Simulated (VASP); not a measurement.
# SiO2 (P3_221) in VASP: further runs

SiO2 is run at these levels: PBE, HSE06; tasks: relaxation of the atoms, single point.

Everything below comes from runs of VASP 6.6.1. Logs are shortened: lines on timing, memory, paths and dates and some standing lists are left out, and cuts for length are marked.

## 1. The cell of the first run

Symmetry: P3_221, No. 154, trigonal system. The conventional cell has a = 5.021 Å, b = 5.021 Å, c = 5.509 Å, α = 90.00°, β = 90.00°, γ = 120.00°. Si (site symmetry 2) has 4 O at 1.63 Å within 2.2 Å. O (site symmetry 1) has 2 Si at 1.63 Å within 2.2 Å.

## 2. Relaxation of the atoms, PBE

File INCAR:

```
PREC = Accurate
ENCUT = 520
EDIFF = 1E-7
ISMEAR = 0
SIGMA = 0.01
LREAL = False
LASPH = True
NELM = 120
ALGO = Normal
ISIF = 2
LWAVE = False
LCHARG = False
GGA = PE
IBRION = 2
NSW = 100
EDIFFG = -0.03
GGA_COMPAT = False
NELMIN = 4
```

File KPOINTS:

```
regular mesh
0
Gamma
  2 2 1
```

File POSCAR:

```
SiO2
1.0
    5.0208190300      0.0000000000      0.0000000000
   -2.5104095150      4.3481568250      0.0000000000
    0.0000000000      0.0000000000     11.0185484200
Si O
6 12
Direct
    0.0000000000      0.4764746600      0.1666666650
    0.5235253400      0.5235253400      0.0000000000
    0.4764746600      0.0000000000      0.3333333350
    0.0000000000      0.4764746600      0.6666666650
    0.5235253400      0.5235253400      0.5000000000
    0.4764746600      0.0000000000      0.8333333350
    0.1585800900      0.7441371900      0.2694252500
    0.5855571000      0.8414199100      0.4360919150
    0.2558628100      0.4144429000      0.1027585850
    0.4144429000      0.2558628100      0.3972414150
    0.8414199100      0.5855571000      0.0639080850
    0.7441371900      0.1585800900      0.2305747500
    0.1585800900      0.7441371900      0.7694252500
    0.5855571000      0.8414199100      0.9360919150
    0.2558628100      0.4144429000      0.6027585850
    0.4144429000      0.2558628100      0.8972414150
    0.8414199100      0.5855571000      0.5639080850
    0.7441371900      0.1585800900      0.7305747500
```

Potentials or basis: VASP PAW PBE potentials, release 64 (Si, O).

Started as:

```
$ cat potpaw_PBE.64/Si/POTCAR potpaw_PBE.64/O/POTCAR > POTCAR
$ mpirun -np 1 vasp_std > vasp.out
```

OUTCAR:

```text
PREC = Accurate
   ENCUT = 520
   EDIFF = 1E-7
   ISMEAR = 0
   LREAL = False
   LASPH = True
   NELM = 120
   ISIF = 2
   GGA = PE
   IBRION = 2
   NSW = 100
   EDIFFG = -0.03
   NELMIN = 4

 ion  position               nearest neighbor table
   1  0.000  0.476  0.167-   9 1.63  12 1.63  11 1.63   7 1.63   2 3.12   2 3.12   3 3.12   3 3.12

   2  0.524  0.524  0.000-  14 1.63  11 1.63  16 1.63   9 1.63   6 3.12   6 3.12   1 3.12   1 3.12

   3  0.476  0.000  0.333-  10 1.63   7 1.63   8 1.63  12 1.63   5 3.12   5 3.12   1 3.12   1 3.12
[... 26 lines left out ...]
 A1 = (   5.0208190300,   0.0000000000,   0.0000000000)
 A2 = (  -2.5104095150,   4.3481568250,   0.0000000000)
 A3 = (   0.0000000000,   0.0000000000,  11.0185484200)

Analysis of symmetry for initial positions (statically):
=====================================================================
 Subroutine PRICEL returns following result:

  LATTYP: Found a hexagonal cell.
 ALAT       =     5.0208190300
 C/A-ratio  =     1.0972859562

  Lattice vectors:

 A1 = (   5.0208190300,   0.0000000000,   0.0000000000)
 A2 = (  -2.5104095150,   4.3481568250,   0.0000000000)
 A3 = (   0.0000000000,   0.0000000000,   5.5092742100)

   2 primitive cells build up your supercell.

 Routine SETGRP: Setting up the symmetry group for a
 hexagonal supercell.

 Subroutine GETGRP returns: Found  6 space group operations
 (whereof  2 operations were pure point group operations)
 out of a pool of 24 trial point group operations.

The static configuration has the point symmetry C_2 .
 The point group associated with its full space group is D_3 .

Analysis of symmetry for dynamics (positions and initial velocities):
=====================================================================
 Subroutine PRICEL returns following result:

  LATTYP: Found a hexagonal cell.
 ALAT       =     5.0208190300
 C/A-ratio  =     1.0972859562

  Lattice vectors:

 A1 = (   5.0208190300,   0.0000000000,   0.0000000000)
 A2 = (  -2.5104095150,   4.3481568250,   0.0000000000)
 A3 = (   0.0000000000,   0.0000000000,   5.5092742100)

   2 primitive cells build up your supercell.

 Routine SETGRP: Setting up the symmetry group for a
 hexagonal supercell.

 Subroutine GETGRP returns: Found  6 space group operations
 (whereof  2 operations were pure point group operations)
 out of a pool of 24 trial point group operations.
[... 104 lines left out ...]
   NELECT =      96.0000    total number of electrons
   NUPDOWN=      -1.0000    fix difference up-down
   EMIN   =  10.00;   EMAX   =-10.00  energy-range for DOS
   EFERMI =   0.00;   METHOD = LEGACY
   ISMEAR =     0;   SIGMA  =   0.01  broadening in eV -4-tet -1-fermi 0-gaus
   EFERMI_NEDOS =   21; number of points for ismear=-14 and -15
   IALGO  =     38    algorithm
   IMIX   =      4    mixing-type and parameters
     AMIX     =   0.40;   BMIX     =  1.00
     AMIX_MAG =   1.60;   BMIX_MAG =  1.00
  volume/ion in A,a.u.               =      13.36        90.18
  Fermi-wavevector in a.u.,A,eV,Ry     =   1.205306  2.277697 19.766023  1.452762
  Thomas-Fermi vector in A             =   2.341006
   LORBIT       =      0    0 simple, 1 ext, 2 COOP (PROOUT), +10 PAW based schemes
   GGA     = PE    functional components
   LHFCALC =     F    Hartree Fock is set to
   AEXX    =    0.0000 exact exchange contribution
   IVDW    =     0    specifies the selected vdW correction
   LEPSILON=     F    determine dielectric tensor
   LRPA    =     F    only Hartree local field effects (RPA)
 conjugate gradient relaxation of ions
 non-spin polarized calculation
 Gauss-broadening in eV      SIGMA  =   0.01
  energy-cutoff  :      520.00
  volume of cell :      240.55
 maximum number of plane-waves:      6509
 NGX is ok and might be reduce to    40
   NGX = 19   NGY = 19   NGZ = 41

 number of electron      95.9999987 magnetization

 Free energy of the ion-electron system (eV)
  ---------------------------------------------------
  ext. energy  EPLUGINS =         0.00000000
  ---------------------------------------------------
  free energy    TOTEN  =      -142.28077196 eV

  energy without entropy =     -142.28077196  energy(sigma->0) =     -142.28077196

 E-fermi :   0.7270     XC(G=0):  -8.8981

 val. band max:        0.6193436269   @ k =   0.5000   0.0000   0.0000
 cond. band min:       6.3124314333   @ k =   0.0000   0.0000   0.0000
 fundamental gap:      5.6930878064
 Fermi energy:         0.7269883746

 k-point     1 :       0.0000    0.0000    0.0000
  band No.  band energies     occupation
      1     -18.6085      2.00000
      2     -18.1734      2.00000
      3     -18.1734      2.00000
      4     -17.1690      2.00000
      5     -17.1690      2.00000
      6     -16.5718      2.00000
[... 50 lines left out ...]
     57      10.1898      0.00000
     58      10.1898      0.00000

 k-point     2 :       0.5000    0.0000    0.0000
  band No.  band energies     occupation
      1     -18.1557      2.00000
      2     -18.1035      2.00000
      3     -17.7078      2.00000
      4     -17.6835      2.00000
      5     -17.2312      2.00000
      6     -17.1330      2.00000
[... 50 lines left out ...]
     57      10.5936      0.00000
     58      10.7507      0.00000

------------------------ aborting loop because EDIFF is reached ----------------------------------------

  FORCE on cell =-STRESS in cart. coord.  units (eV):
  Direction    XX          YY          ZZ          XY          YZ          ZX
  --------------------------------------------------------------------------------------
  -------------------------------------------------------------------------------------
  Total       -0.0048072     -0.0048072      0.1323682      0.0000000      0.0000000      0.0000000
  in kB       -0.0320186     -0.0320186      0.8816379      0.0000000      0.0000000      0.0000000
  external PRESSURE =       0.2725335 kB  Pullay stress =       0.0000000 kB

 VOLUME and BASIS-vectors are now :
 -----------------------------------------------------------------------------
  energy-cutoff  :      520.00
  volume of cell :      240.55
      direct lattice vectors                 reciprocal lattice vectors
     5.020819030  0.000000000  0.000000000     0.199170692  0.114991253  0.000000000
    -2.510409515  4.348156825  0.000000000     0.000000000  0.229982505  0.000000000
     0.000000000  0.000000000 11.018548420     0.000000000  0.000000000  0.090756056

 POSITION                                       TOTAL-FORCE (eV/Angst)
 -----------------------------------------------------------------------------------
     -1.19615      2.07179      1.83642         0.006588     -0.011410      0.000000
      1.31426      2.27637      0.00000         0.006588      0.011410      0.000000
      2.39229      0.00000      3.67285        -0.013176     -0.000000      0.000000
     -1.19615      2.07179      7.34570         0.006588     -0.011410      0.000000
      1.31426      2.27637      5.50927         0.006588      0.011410      0.000000
      2.39229      0.00000      9.18212        -0.013176     -0.000000      0.000000
[... 10 lines left out ...]
      2.75463      2.54609      6.21345        -0.005119     -0.004224      0.006428
      3.33808      0.68953      8.04987        -0.001099      0.006545      0.006428
 -----------------------------------------------------------------------------------
    total drift:                               -0.000044     -0.000032      0.000000

  FREE ENERGIE OF THE ION-ELECTRON SYSTEM (eV)
  ---------------------------------------------------
  free  energy   TOTEN  =      -142.2807719574 eV

  energy  without entropy=     -142.2807719574  energy(sigma->0) =     -142.28077196

 reached required accuracy - stopping structural energy minimisation
```

OSZICAR:

```text
N       E                     dE             d eps       ncg     rms          rms(c)
DAV:   1     0.635914413996E+03    0.63591E+03   -0.50844E+04   240   0.152E+03
DAV:   2    -0.114963325945E+03   -0.75088E+03   -0.73824E+03   292   0.352E+02
DAV:   3    -0.160408229971E+03   -0.45445E+02   -0.45269E+02   272   0.950E+01
DAV:   4    -0.161121680029E+03   -0.71345E+00   -0.71172E+00   272   0.125E+01
DAV:   5    -0.161139538524E+03   -0.17858E-01   -0.17846E-01   272   0.187E+00    0.351E+01
DAV:   6    -0.142174339166E+03    0.18965E+02   -0.86302E+01   264   0.367E+01    0.161E+01
DAV:   7    -0.142245309787E+03   -0.70971E-01   -0.21186E+00   296   0.556E+00    0.610E+00
DAV:   8    -0.142252379080E+03   -0.70693E-02   -0.92790E-02   272   0.180E+00    0.237E+00
DAV:   9    -0.142277271303E+03   -0.24892E-01   -0.48304E-02   272   0.129E+00    0.434E-01
DAV:  10    -0.142280883823E+03   -0.36125E-02   -0.80391E-03   264   0.372E-01    0.142E-01
DAV:  11    -0.142280741776E+03    0.14205E-03   -0.20631E-03   272   0.199E-01    0.165E-02
DAV:  12    -0.142280762776E+03   -0.21000E-04   -0.54852E-05   280   0.317E-02    0.200E-02
DAV:  13    -0.142280770078E+03   -0.73023E-05   -0.17120E-05   264   0.173E-02    0.460E-03
DAV:  14    -0.142280771981E+03   -0.19028E-05   -0.23200E-06   264   0.646E-03    0.147E-03
DAV:  15    -0.142280771957E+03    0.23472E-07   -0.12090E-07   168   0.175E-03
   1 F= -.14228077E+03 E0= -.14228077E+03  d E =-.142281E+03
```

CONTCAR:

```text
SiO2
   1.00000000000000
     5.0208190300000002    0.0000000000000000    0.0000000000000000
    -2.5104095150000001    4.3481568250000002    0.0000000000000000
     0.0000000000000000    0.0000000000000000   11.0185484200000001
  Si              O
     6    12
Direct
     0.0000000000000000    0.4764746600000009    0.1666666650000010
     0.5235253399999991    0.5235253399999991    0.0000000000000000
     0.4764746600000009    0.0000000000000000    0.3333333349999990
     0.0000000000000000    0.4764746600000009    0.6666666650000010
     0.5235253399999991    0.5235253399999991    0.5000000000000000
     0.4764746600000009    0.0000000000000000    0.8333333349999990
[... 10 lines left out ...]
     0.8414199099999990    0.5855571000000026    0.5639080850000013
     0.7441371900000036    0.1585800900000010    0.7305747500000024

  0.00000000E+00  0.00000000E+00  0.00000000E+00
  0.00000000E+00  0.00000000E+00  0.00000000E+00
  0.00000000E+00  0.00000000E+00  0.00000000E+00
  0.00000000E+00  0.00000000E+00  0.00000000E+00
  0.00000000E+00  0.00000000E+00  0.00000000E+00
  0.00000000E+00  0.00000000E+00  0.00000000E+00
[... 10 lines left out ...]
  0.00000000E+00  0.00000000E+00  0.00000000E+00
  0.00000000E+00  0.00000000E+00  0.00000000E+00
```

It took 69 s on 1 thread of Oxide Virtual Turin-like, shared host; peak memory 0.3 GiB.

Results:

```
Free energy                  : -142.2808 eV
Pressure after relaxing      : 0.0 GPa
Largest force after relaxing : 0.013 eV/Å
Band gap on the k mesh       : 5.69 eV
```

Forces in eV/Å, atoms in the order of the input:
```
Si   0.007 -0.011  0.000
Si   0.007  0.011  0.000
Si  -0.013  0.000  0.000
Si   0.007 -0.011  0.000
Si   0.007  0.011  0.000
Si  -0.013  0.000  0.000
O    0.006  0.002 -0.006
O   -0.001 -0.007 -0.006
O   -0.005  0.004 -0.006
O    0.006 -0.002  0.006
O   -0.005 -0.004  0.006
O   -0.001  0.007  0.006
O    0.006  0.002 -0.006
O   -0.001 -0.007 -0.006
O   -0.005  0.004 -0.006
O    0.006 -0.002  0.006
O   -0.005 -0.004  0.006
O   -0.001  0.007  0.006
```

Stress tensor (GPa, compression positive):
```
0.00 0.00 0.00
0.00 0.00 0.00
0.00 0.00 0.09
```

Final structure:
```xyz
18
Lattice="5.0208 0.0000 0.0000 -2.5104 4.3482 0.0000 0.0000 0.0000 11.0185" Properties=species:S:1:pos:R:3 pbc="T T T"
Si   -1.1961    2.0718    1.8364
Si    1.3143    2.2764    0.0000
Si    2.3923    0.0000    3.6728
Si   -1.1961    2.0718    7.3457
Si    1.3143    2.2764    5.5093
Si    2.3923    0.0000    9.1821
O    -1.0719    3.2356    2.9687
O     0.8277    3.6586    4.8051
O     0.2442    1.8021    1.1322
O     1.4385    1.1125    4.3770
O     2.7546    2.5461    0.7042
O     3.3381    0.6895    2.5406
O    -1.0719    3.2356    8.4779
O     0.8277    3.6586   10.3144
O     0.2442    1.8021    6.6415
O     1.4385    1.1125    9.8863
O     2.7546    2.5461    6.2134
O     3.3381    0.6895    8.0499
```

Levels at points of the mesh, in eV from the valence-band top:
```csv
k point,band 44,band 45,band 46,band 47,band 48,band 49,band 50,band 51,band 52,band 53
"(0.00, 0.00, 0.00)",-0.32,-0.32,-0.11,-0.11,-0.11,5.69,7.59,7.59,8.79,9.09
"(0.50, 0.00, 0.00)",-0.75,-0.58,-0.25,-0.19,0.00,7.85,8.40,8.63,8.96,9.41
```

Caveat: the k points lie up to 0.72 Å⁻¹ apart; the relaxation stopped at its first step, so nothing moved. A k mesh can miss the band edges.

## 3. Single point, HSE06

File POSCAR:

```
SiO2
1.0
    5.0208190288     -0.0000000007      0.0000000000
   -2.5104095150      4.3481568264      0.0000000000
    0.0000000000      0.0000000000     11.0185484200
Si O
6 12
Direct
    0.0000000000      0.4764746600      0.1666666667
    0.5235253400      0.5235253400      0.0000000000
    0.4764746600      0.0000000000      0.3333333333
    0.0000000000      0.4764746600      0.6666666667
    0.5235253400      0.5235253400      0.5000000000
    0.4764746600      0.0000000000      0.8333333333
    0.1585800900      0.7441371900      0.2694252500
    0.5855571000      0.8414199100      0.4360919167
    0.2558628100      0.4144429000      0.1027585833
    0.4144429000      0.2558628100      0.3972414167
    0.8414199100      0.5855571000      0.0639080833
    0.7441371900      0.1585800900      0.2305747500
    0.1585800900      0.7441371900      0.7694252500
    0.5855571000      0.8414199100      0.9360919167
    0.2558628100      0.4144429000      0.6027585833
    0.4144429000      0.2558628100      0.8972414167
    0.8414199100      0.5855571000      0.5639080833
    0.7441371900      0.1585800900      0.7305747500
```

File INCAR.step1:

```
  PREC = Accurate
  ENCUT = 520
  EDIFF = 1E-5
  ISMEAR = -1
  SIGMA = 0.01
  LREAL = F
  LASPH = T
  NELM = 120
  ALGO = Normal
  ISIF = 2
  LWAVE = T
  LCHARG = F
  NBANDS = 63
  GGA = PE
  GGA_COMPAT = F
```

File INCAR.step2:

```
  PREC = Accurate
  ENCUT = 520
  EDIFF = 1E-6
  ISMEAR = -1
  SIGMA = 0.01
  LREAL = F
  LASPH = T
  NELM = 120
  ALGO = Normal
  ISIF = 2
  LWAVE = F
  LCHARG = F
  GGA = PE
  LHFCALC = T
  HFSCREEN = 0.2079
  PRECFOCK = Fast
  NBANDS = 63
  ISTART = 1
  GGA_COMPAT = F
```

File KPOINTS:

```
Automatic mesh
0
Gamma
  2 2 1
```

Potentials or basis: VASP PAW PBE potentials, release 64 (Si, O).

Started as:

```
$ cat potpaw_PBE.64/Si/POTCAR potpaw_PBE.64/O/POTCAR > POTCAR
$ cp INCAR.step1 INCAR
$ mpirun -np 1 vasp_std > vasp.out
$ cp INCAR.step2 INCAR
$ mpirun -np 1 vasp_std > vasp.out
```

It took 7.8 min on 1 thread of Oxide Virtual Turin-like, shared host; peak memory 0.46 GiB.

It converged, with:

- Free energy: -174.8765 eV
- Pressure: -5.4 GPa
- Largest force: 0.345 eV/Å
- Band gap on the k mesh: 7.53 eV

Forces in eV/Å, atoms in the order of the input:
```
Si   0.013 -0.022  0.000
Si   0.013  0.022  0.000
Si  -0.026  0.000  0.000
Si   0.013 -0.022  0.000
Si   0.013  0.022  0.000
Si  -0.026  0.000  0.000
O    0.309 -0.033 -0.150
O   -0.183 -0.251 -0.150
O   -0.125  0.284 -0.150
O    0.309  0.033  0.150
O   -0.125 -0.284  0.150
O   -0.183  0.251  0.150
O    0.309 -0.033 -0.150
O   -0.183 -0.251 -0.150
O   -0.125  0.284 -0.150
O    0.309  0.033  0.150
O   -0.125 -0.284  0.150
O   -0.183  0.251  0.150
```

Stress tensor (GPa, compression positive):
```
-5.40  0.00  0.00
 0.00 -5.40  0.00
 0.00  0.00 -5.27
```

Levels at points of the mesh, in eV from the valence-band top:
| k point | band 44 | band 45 | band 46 | band 47 | band 48 | band 49 | band 50 | band 51 | band 52 | band 53 |
| --- | --- | --- | --- | --- | --- | --- | --- | --- | --- | --- |
| (0.00, 0.00, 0.00) | -0.33 | -0.33 | -0.12 | -0.12 | -0.12 | 7.53 | 9.50 | 9.50 | 10.67 | 11.03 |
| (0.50, 0.00, 0.00) | -0.78 | -0.61 | -0.26 | -0.20 | 0.00 | 9.80 | 10.53 | 10.58 | 11.04 | 11.32 |

Caveat: the k points lie up to 0.72 Å⁻¹ apart; the PAW data sets were made with another functional, which shifts forces and pressure a little.
